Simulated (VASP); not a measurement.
# Ni (Pm-3m) in VASP: further runs

The runs below take Ni through single point, with PBE.

All numbers are computed with VASP 6.6.1; they aren't measurements. Logs are shortened: lines on timing, memory, paths and dates and some standing lists are left out, and cuts for length are marked.

## Step 1: The cell of the first run

Symmetry: Pm-3m, No. 221, cubic system. Conventional cell: a = 2.277 Å, b = 2.277 Å, c = 2.277 Å, α = 90.00°, β = 90.00°, γ = 90.00°. Ni (site symmetry m-3m) has 6 Ni at 2.28 Å within 3.0 Å.

This isn't the form of Ni at room conditions, which is fcc.

## Step 2: Single point, PBE

Input file INCAR:

```
SYSTEM = Ni
ALGO = Normal
EDIFF = 1E-6
ENCUT = 520
GGA = PE
ISIF = 2
ISMEAR = -1
LASPH = .True.
LCHARG = .False.
LREAL = .False.
LWAVE = .False.
NBANDS = 11
NELM = 80
PREC = Accurate
SIGMA = 0.06122561905347299
```

Input file KPOINTS:

```
k-points
0
Gamma
  46 46 46
  0 0 0
```

Input file POSCAR:

```
Ni
1.0
    2.2773668561      0.0000000000      0.0000000000
    0.0000000000      2.2773668561      0.0000000000
    0.0000000000      0.0000000000      2.2773668561
Ni
1
Direct
    0.0000000000      0.0000000000      0.0000000000
```

Potentials or basis: VASP PAW PBE potentials, release 64 (Ni).

Command:

```bash
> cat potpaw_PBE.64/Ni/POTCAR > POTCAR
> mpirun -np 1 vasp_std > vasp.out
```

OUTCAR:

```text
SYSTEM = Ni
   EDIFF = 1E-6
   ENCUT = 520
   GGA = PE
   ISIF = 2
   ISMEAR = -1
   LASPH = .True.
   LREAL = .False.
   NELM = 80
   PREC = Accurate

 ion  position               nearest neighbor table
   1  0.000  0.000  0.000-

  LATTYP: Found a simple cubic cell.
 ALAT       =     2.2773668561

  Lattice vectors:

 A1 = (   2.2773668561,   0.0000000000,   0.0000000000)
 A2 = (   0.0000000000,   2.2773668561,   0.0000000000)
 A3 = (   0.0000000000,   0.0000000000,   2.2773668561)

Analysis of symmetry for initial positions (statically):
=====================================================================
 Subroutine PRICEL returns:
 Original cell was already a primitive cell.

 Routine SETGRP: Setting up the symmetry group for a
 simple cubic supercell.

 Subroutine GETGRP returns: Found 48 space group operations
 (whereof 48 operations were pure point group operations)
 out of a pool of 48 trial point group operations.

The static configuration has the point symmetry O_h .

Analysis of symmetry for dynamics (positions and initial velocities):
=====================================================================
 Subroutine PRICEL returns:
 Original cell was already a primitive cell.

 Routine SETGRP: Setting up the symmetry group for a
 simple cubic supercell.

 Subroutine GETGRP returns: Found 48 space group operations
 (whereof 48 operations were pure point group operations)
 out of a pool of 48 trial point group operations.

The dynamic configuration has the point symmetry O_h .

 Subroutine INISYM returns: Found 48 space group operations
 (whereof 48 operations are pure point group operations),
 and found     1 'primitive' translations

----------------------------------------------------------------------------------------

                                     Primitive cell

  volume of cell :      11.8113

  direct lattice vectors                    reciprocal lattice vectors
     2.277366856  0.000000000  0.000000000     0.439103607  0.000000000  0.000000000
     0.000000000  2.277366856  0.000000000     0.000000000  0.439103607  0.000000000
     0.000000000  0.000000000  2.277366856     0.000000000  0.000000000  0.439103607

  length of vectors
     2.277366856  2.277366856  2.277366856     0.439103607  0.439103607  0.439103607

  position of ions in fractional coordinates (direct lattice)
     0.000000000  0.000000000  0.000000000

  ion indices of the primitive-cell ions
   primitive index   ion index
                 1           1

----------------------------------------------------------------------------------------

 KPOINTS: k-points

Automatic generation of k-mesh.
 Grid dimensions read from file:
 generate k-points for:   46   46   46

 Generating k-lattice:

  Cartesian coordinates                     Fractional coordinates (reciprocal lattice)
     0.009545731  0.000000000  0.000000000     0.021739130  0.000000000  0.000000000
     0.000000000  0.009545731  0.000000000     0.000000000  0.021739130  0.000000000
     0.000000000  0.000000000  0.009545731     0.000000000  0.000000000  0.021739130

  Length of vectors
     0.009545731  0.009545731  0.009545731

  Shift w.r.t. Gamma in fractional coordinates (k-lattice)
     0.000000000  0.000000000  0.000000000

 Subroutine IBZKPT returns following result:
 ===========================================

 Found   2600 irreducible k-points:

 Following reciprocal coordinates:
            Coordinates               Weight
  0.000000  0.000000  0.000000      1.000000
  0.021739  0.000000  0.000000      6.000000
  0.043478  0.000000  0.000000      6.000000
  0.065217  0.000000  0.000000      6.000000
  0.086957  0.000000  0.000000      6.000000
  0.108696  0.000000  0.000000      6.000000
[... 16 lines left out ...]
  0.478261  0.000000  0.000000      6.000000
  0.500000  0.000000  0.000000      3.000000
 [... further k-points ...]
   k-points           NKPTS =   2600   k-points in BZ     NKDIM =   2600   number of bands    NBANDS=     11
   number of dos      NEDOS =    301   number of ions     NIONS =      1
   total plane-waves  NPLWV =   5832
   dimension x,y,z NGX =    18 NGY =   18 NGZ =   18
   dimension x,y,z NGXF=    36 NGYF=   36 NGZF=   36
   ions per type =               1
   NGX,Y,Z   is equivalent  to a cutoff of  13.14, 13.14, 13.14 a.u.
   NGXF,Y,Z  is equivalent  to a cutoff of  26.28, 26.28, 26.28 a.u.
 SYSTEM =  Ni
   PREC   = accura    normal or accurate (medium, high low for compatibility)
   ISTART =      0    job   : 0-new  1-cont  2-samecut
   ICHARG =      2    charge: 1-file 2-atom 10-const
   ISPIN  =      1    spin polarized calculation?
   LNONCOLLINEAR =      F non collinear calculations
   LSORBIT =      F    spin-orbit coupling
   LASPH  =      T    aspherical Exc in radial PAW
   ENCUT  =  520.0 eV  38.22 Ry    6.18 a.u.   4.23  4.23  4.23*2*pi/ulx,y,z
   NELM   =     80;   NELMIN=  2; NELMDL= -5     # of ELM steps
   EDIFF  = 0.1E-05   stopping-criterion for ELM
   LREAL  =      F    real-space projection
   EDIFFG = 0.1E-04   stopping-criterion for IOM
   NSW    =      0    number of steps for IOM
   IBRION =     -1    ionic relax: 0-MD 1-quasi-New 2-CG
   NFREE  =      0    steps in history (QN), initial steepest desc. (CG)
   ISIF   =      2    stress and relaxation
   ISYM   =      2    0-nonsym 1-usesym 2-fastsym
   POTIM  = 0.5000    time-step for ionic-motion
   TEBEG  =    0.0;   TEEND  =   0.0 temperature during run
   PSTRESS=    0.0 pullay stress
   NELECT =      10.0000    total number of electrons
   NUPDOWN=      -1.0000    fix difference up-down
   EMIN   =  10.00;   EMAX   =-10.00  energy-range for DOS
   EFERMI =   0.00;   METHOD = LEGACY
   ISMEAR =    -1;   SIGMA  =   0.06  broadening in eV -4-tet -1-fermi 0-gaus
   EFERMI_NEDOS =   21; number of points for ismear=-14 and -15
   IALGO  =     38    algorithm
   IMIX   =      4    mixing-type and parameters
     AMIX     =   0.40;   BMIX     =  1.00
     AMIX_MAG =   1.60;   BMIX_MAG =  1.00
  volume/ion in A,a.u.               =      11.81        79.71
  Fermi-wavevector in a.u.,A,eV,Ry     =   1.548728  2.926672 32.634371  2.398559
  Thomas-Fermi vector in A             =   2.653637
   LORBIT       =      0    0 simple, 1 ext, 2 COOP (PROOUT), +10 PAW based schemes
   GGA     = PE    functional components
   LHFCALC =     F    Hartree Fock is set to
   AEXX    =    0.0000 exact exchange contribution
   IVDW    =     0    specifies the selected vdW correction
   LEPSILON=     F    determine dielectric tensor
   LRPA    =     F    only Hartree local field effects (RPA)
 non-spin polarized calculation
  energy-cutoff  :      520.00
  volume of cell :       11.81
 maximum number of plane-waves:       326
 NGX is ok and might be reduce to    18
   NGX =  9   NGY =  9   NGZ =  9

 number of electron      10.0000000 magnetization

 number of electron       9.9999996 magnetization

 Free energy of the ion-electron system (eV)
  ---------------------------------------------------
  ext. energy  EPLUGINS =         0.00000000
  ---------------------------------------------------
  free energy    TOTEN  =        -4.75030589 eV

  energy without entropy =       -4.72084219  energy(sigma->0) =       -4.73557404

 E-fermi :   8.2187     XC(G=0): -12.6733

 val. band max:        8.2176157607   @ k =   0.0652   0.0652   0.0435
 cond. band min:       8.2188914704   @ k =   0.4783   0.1304   0.0217
 fundamental gap:      0.0012757097
 Fermi energy:         8.2186885719

 k-point     1 :       0.0000    0.0000    0.0000
  band No.  band energies     occupation
      1      -0.0976      2.00000
      2       4.6481      2.00000
      3       4.6481      2.00000
      4       8.2958      0.44196
      5       8.2958      0.44196
      6       8.2958      0.44196
      7      28.5318      0.00000
      8      28.5318      0.00000
      9      28.5318      0.00000
     10      32.5051      0.00000
     11      32.5051      0.00000

 k-point     2 :       0.0217    0.0000    0.0000
  band No.  band energies     occupation
      1      -0.0829      2.00000
      2       4.6503      2.00000
      3       4.6550      2.00000
      4       8.2899      0.47618
      5       8.2899      0.47618
      6       8.2963      0.43932
      7      28.2752      0.00000
      8      28.5520      0.00000
      9      28.5520      0.00000
     10      32.5076      0.00000
     11      32.7140      0.00000

 k-point     3 :       0.0435    0.0000    0.0000
  band No.  band energies     occupation
      1      -0.0388      2.00000
      2       4.6567      2.00000
      3       4.6755      2.00000
      4       8.2722      0.58857
      5       8.2722      0.58856
      6       8.2977      0.43151
      7      27.6359      0.00000
      8      28.6124      0.00000
      9      28.6124      0.00000
     10      32.5149      0.00000
     11      33.1969      0.00000

 k-point     4 :       0.0652    0.0000    0.0000
  band No.  band energies     occupation
      1       0.0344      2.00000
      2       4.6673      2.00000
      3       4.7095      2.00000
      4       8.2433      0.80188
      5       8.2433      0.80188
      6       8.3000      0.41883
      7      26.8057      0.00000
      8      28.7126      0.00000
      9      28.7126      0.00000
     10      32.5274      0.00000
     11      33.7301      0.00000
[... 239 lines left out ...]
 k-point    22 :       0.4565    0.0000    0.0000
  band No.  band energies     occupation
      1       4.1584      2.00000
      2       5.1189      2.00000
      3       6.9376      2.00000
      4       7.1567      2.00000
      5       7.1567      2.00000
      6       8.3959      0.10486
      7      12.7200      0.00000
      8      33.3525      0.00000
      9      35.7498      0.00000
     10      35.7498      0.00000
     11      35.8955      0.00000

 k-point    23 :       0.4783    0.0000    0.0000
  band No.  band energies     occupation
      1       4.2419      2.00000
      2       5.1258      2.00000
      3       7.0345      2.00000
      4       7.1419      2.00000
      5       7.1419      2.00000
      6       8.3973      0.10256
      7      12.4916      0.00000
      8      33.3734      0.00000
      9      35.9085      0.00000
     10      36.1587      0.00000
     11      36.1587      0.00000

 k-point    24 :       0.5000    0.0000    0.0000
  band No.  band energies     occupation
      1       4.2700      2.00000
      2       5.1281      2.00000
      3       7.0693      2.00000
      4       7.1370      2.00000
      5       7.1370      2.00000
      6       8.3978      0.10180
      7      12.4128      0.00000
      8      33.3805      0.00000
      9      35.9128      0.00000
     10      36.3310      0.00000
     11      36.3310      0.00000

 [... further k-points ...]

------------------------ aborting loop because EDIFF is reached ----------------------------------------

  FORCE on cell =-STRESS in cart. coord.  units (eV):
  Direction    XX          YY          ZZ          XY          YZ          ZX
  --------------------------------------------------------------------------------------
  -------------------------------------------------------------------------------------
  Total        0.7561274      0.7561274      0.7561274     -0.0000000      0.0000000     -0.0000000
  in kB      102.5667431    102.5667431    102.5667431     -0.0000000      0.0000000     -0.0000000
  external PRESSURE =     102.5667431 kB  Pullay stress =       0.0000000 kB

 VOLUME and BASIS-vectors are now :
 -----------------------------------------------------------------------------
  energy-cutoff  :      520.00
  volume of cell :       11.81
      direct lattice vectors                 reciprocal lattice vectors
     2.277366856  0.000000000  0.000000000     0.439103607  0.000000000  0.000000000
     0.000000000  2.277366856  0.000000000     0.000000000  0.439103607  0.000000000
     0.000000000  0.000000000  2.277366856     0.000000000  0.000000000  0.439103607

 POSITION                                       TOTAL-FORCE (eV/Angst)
 -----------------------------------------------------------------------------------
      0.00000      0.00000      0.00000         0.000000      0.000000      0.000000
 -----------------------------------------------------------------------------------
    total drift:                                0.000000      0.000000      0.000000

  FREE ENERGIE OF THE ION-ELECTRON SYSTEM (eV)
  ---------------------------------------------------
  free  energy   TOTEN  =        -4.7503058943 eV

  energy  without entropy=       -4.7208421885  energy(sigma->0) =       -4.73557404
```

It took 3.2 min on 1 thread of Intel Xeon 8259CL, shared host; peak memory 0.42 GiB.

Results:

```yaml
Free_energy: -4.7503 eV
Pressure: 10.3 GPa
Band_gap_on_the_k_mesh: zero (bands 5 and 6 overlap by 1.40 eV)
```

Levels at points of the mesh, in eV from the Fermi level:
```
           k point  band 3  band 4  band 5  band 6  band 7  band 8
(0.00, 0.00, 0.00)   -3.57    0.08    0.08    0.08   20.31   20.31
(0.50, 0.00, 0.00)   -1.15   -1.08   -1.08    0.18    4.19   25.16
(0.50, 0.50, 0.00)   -0.84   -0.84    0.85    5.46    5.46   11.82
(0.50, 0.50, 0.50)   -3.20    0.91    0.91   12.49   12.49   12.49
```

Caveat: the cell stands under pressure; the run has no spin polarisation. Spin polarisation is off, so any magnetic state and its effect on volume and gap are missing.

## Step 3: Single point, PBE

This run uses another cell than the first one, of 12.06 Å³/atom.

Input file INCAR:

```
ALGO     = Normal         # electronic algorithm
EDIFF    = 1E-6           # SCF threshold, eV
ENCUT    = 520            # plane-wave cutoff, eV
GGA      = PE             # functional
ISIF     = 2              # what is computed and relaxed
ISMEAR   = -1             # smearing method
LASPH    = True           # aspherical terms in the spheres
LCHARG   = False          # write CHGCAR
LREAL    = False          # projectors in reciprocal space
LWAVE    = False          # write WAVECAR
NBANDS   = 11             # bands
NELM     = 80             # most SCF steps
PREC     = Accurate       # precision mode
SIGMA    = 0.06122561905347299 # smearing width, eV
```

Input file KPOINTS:

```
k-points
0
Gamma
  46 46 46
```

Input file POSCAR:

```
Ni
1.0
    2.2934051792      0.0000000000      0.0000000000
    0.0000000000      2.2934051792      0.0000000000
    0.0000000000      0.0000000000      2.2934051792
Ni
1
Direct
    0.0000000000      0.0000000000      0.0000000000
```

Potentials or basis: VASP PAW PBE potentials, release 64 (Ni).

Command:

```bash
> cat potpaw_PBE.64/Ni/POTCAR > POTCAR
> mpirun -np 1 vasp_std > vasp.out
```

Wall time 3.4 min (1 thread of Intel Xeon 8259CL, shared host); peak memory 0.43 GiB.

It converged, with:

* Free energy: -4.7633 eV
* Pressure: 6.4 GPa
* Band gap on the k mesh: zero (bands 5 and 6 overlap by 1.36 eV)

Levels at points of the mesh, in eV from the Fermi level:
```csv
k point,band 2,band 3,band 4,band 5,band 6,band 7,band 8,band 9
"(0.00, 0.00, 0.00)",-3.47,-3.47,0.07,0.07,0.07,20.06,20.06,20.06
"(0.50, 0.00, 0.00)",-3.00,-1.08,-1.05,-1.05,0.17,4.08,24.96,27.38
"(0.50, 0.50, 0.00)",-2.64,-0.82,-0.82,0.82,5.41,5.41,11.70,11.99
"(0.50, 0.50, 0.50)",-3.10,-3.10,0.88,0.88,12.28,12.28,12.28,14.02
```

Caveat: the cell stands under pressure; the run has no spin polarisation. Spin polarisation is off, so any magnetic state and its effect on volume and gap are missing.

## Step 4: Single point, PBE

This run uses another cell than the first one, of 12.31 Å³/atom.

Input file INCAR:

```
SYSTEM = Ni
PREC = Accurate ; ENCUT = 520
EDIFF = 1E-7 ; ISMEAR = -1
SIGMA = 0.06122561905347299 ; LREAL = .FALSE.
LASPH = .TRUE. ; NELM = 60
ALGO = Normal ; ISIF = 2
LWAVE = .FALSE. ; LCHARG = .FALSE.
GGA = PE ; NBANDS = 11
```

Input file KPOINTS:

```
regular mesh
0
G
  46 46 46
  0 0 0
```

Input file POSCAR:

```
Ni
1.0
    2.3092222665      0.0000000000      0.0000000000
    0.0000000000      2.3092222665      0.0000000000
    0.0000000000      0.0000000000      2.3092222665
Ni
1
Direct
    0.0000000000      0.0000000000      0.0000000000
```

Command:

```bash
> cat potpaw_PBE.64/Ni/POTCAR > POTCAR
> mpirun -np 1 vasp_std > vasp.out
```

It took 3.7 min on 1 thread of Intel Xeon 8259CL, shared host; peak memory 0.44 GiB.

Results (log left out):

| Item | Value |
| --- | --- |
| Free energy | -4.7705 eV |
| Pressure | 2.9 GPa |
| Band gap on the k mesh | zero (bands 5 and 6 overlap by 1.32 eV) |

Levels at points of the mesh, in eV from the Fermi level:
```tsv
k point	band 3	band 4	band 5	band 6	band 7	band 8
(0.00, 0.00, 0.00)	-3.37	0.07	0.07	0.07	19.81	19.81
(0.50, 0.00, 0.00)	-1.02	-1.02	-1.02	0.17	3.98	24.76
(0.50, 0.50, 0.00)	-0.80	-0.80	0.80	5.35	5.35	11.57
(0.50, 0.50, 0.50)	-3.00	0.85	0.85	12.09	12.09	12.09
```

Caveat: the run has no spin polarisation.

## Step 5: Overview

```tsv
cell	gap on the mesh (eV)	pressure (GPa)
a = 2.277 Å, 1 atom	none	10.3
a = 2.293 Å, 1 atom	none	6.4
a = 2.309 Å, 1 atom	none	2.9
```

Alike in all rows: task single point; level PBE; potentials or basis VASP PAW PBE potentials, release 64 (Ni); no spin polarisation; k mesh 46 × 46 × 46; cutoff (eV) 520; smearing fermi-dirac 0.0612256 eV.

Caveats: the run has no spin polarisation; the cell stands under pressure (at least some runs).

Absolute energies hang on the potentials; compare differences alone.
